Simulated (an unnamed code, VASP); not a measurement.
## Two plane-wave programs on Si4Ge

Contents of INCAR:

```
PREC = Accurate
ENCUT = 500
EDIFF = 1E-6
ISMEAR = 0
SIGMA = 0.1
LREAL = F
LASPH = T
NELM = 120
ALGO = Normal
ISIF = 2
LWAVE = F
LCHARG = F
GGA = PE
NBANDS = 41
GGA_COMPAT = F
```

File KPOINTS:

```
Automatic mesh
0
Gamma
  6 6 6
```

File POSCAR:

```
Si4Ge
1.0
   -1.9523383851      3.3815492765      0.0000000000
   -3.9046767701      0.0000000000      0.0000000000
   -1.9523383851      1.1271830922     15.9458429181
Si Ge
8 2
Direct
    0.7733740267      0.7733740267      0.6798779198
    0.4239055709      0.4239055709      0.7282832872
    0.0247703153      0.0247703153      0.9256890540
    0.3743335016      0.3743335016      0.8769994952
    0.9752296847      0.9752296847      0.0743109460
    0.6256664984      0.6256664984      0.1230005048
    0.2266259733      0.2266259733      0.3201220802
    0.5760944291      0.5760944291      0.2717167128
    0.8239470536      0.8239470536      0.5281588392
    0.1760529464      0.1760529464      0.4718411608
```

Input for the unnamed code:

```yaml
crystal:
  lattice:
    - [-1.9523383851, 3.3815492765, 0.0]
    - [-3.9046767701, 0.0, 0.0]
    - [-1.9523383851, 1.1271830922, 15.9458429181]
  atoms:
    - { symbol: Si, position: [0.7733740267, 0.7733740267, 0.6798779198] }
    - { symbol: Si, position: [0.4239055709, 0.4239055709, 0.7282832872] }
    - { symbol: Si, position: [0.0247703153, 0.0247703153, 0.925689054] }
    - { symbol: Si, position: [0.3743335016, 0.3743335016, 0.8769994952] }
    - { symbol: Si, position: [0.9752296847, 0.9752296847, 0.074310946] }
    - { symbol: Si, position: [0.6256664984, 0.6256664984, 0.1230005048] }
    - { symbol: Si, position: [0.2266259733, 0.2266259733, 0.3201220802] }
    - { symbol: Si, position: [0.5760944291, 0.5760944291, 0.2717167128] }
    - { symbol: Ge, position: [0.8239470536, 0.8239470536, 0.5281588392] }
    - { symbol: Ge, position: [0.1760529464, 0.1760529464, 0.4718411608] }
basis:
  ecutwfc: 420
kpoints:
  mp_grid: { grid: [6, 6, 6] }
hamiltonian:
  xc: pbe
scf:
  occupations: { method: gaussian, width: 0.1 }
  lower_state_search: "off"
output:
  forces: true
  stress: true
  eigenvalues: true
```

Alike in both runs: task single point; functional PBE; k mesh 6 × 6 × 6; occupations gaussian, width 0.1 eV; no spin polarisation.

```csv
,VASP,unnamed code
version,VASP 6.6.1,unnamed code
potentials or method,"VASP PAW PBE potentials, release 64 (Si, Ge_d)","scalar-relativistic, plane waves, PAW"
plane-wave cutoff (eV),500,420
valence electrons in the cell,60,60
```

|  | VASP | unnamed code | unnamed code less VASP |
| --- | --- | --- | --- |
| gap on the k mesh at the Fermi level (eV) | 0.46 | 0.45 | -0.002 |
| least direct gap on the mesh (eV) | 0.99 | 0.98 | -0.004 |
| pressure (GPa) | -0.1 | 0.0 | +0.09 |
| traceless stress, the component that is largest in VASP (GPa) | -0.13 | -0.13 | +0.002 |
| rms of the force components (eV/Å) | 0.006 | 0.007 | +0.0004 |

Atom by atom the forces differ by 0.001 eV/Å (rms over components). The functional is the same, so the differences come from potentials, cutoffs and numerics.

How long it took:

|  | unnamed code | VASP |
| --- | --- | --- |
| wall time | 4.7 s | not given |
| run on | 1 thread | 1 core |
| processor | AMD EPYC 9R45 (Zen 5) | virtual AMD Turin |
| launch command | `dft run input.yaml --threads 1 --pin off --max-ram 2560MiB --backend cpu --events-out ev --progress --plain --runs-dir out` | `mpirun -np 1 vasp_std > vasp.out` |

Each time is that of a single run on a shared host, so it is rough. A run may also have computed things that aren't shown. The unnamed code was a development build.
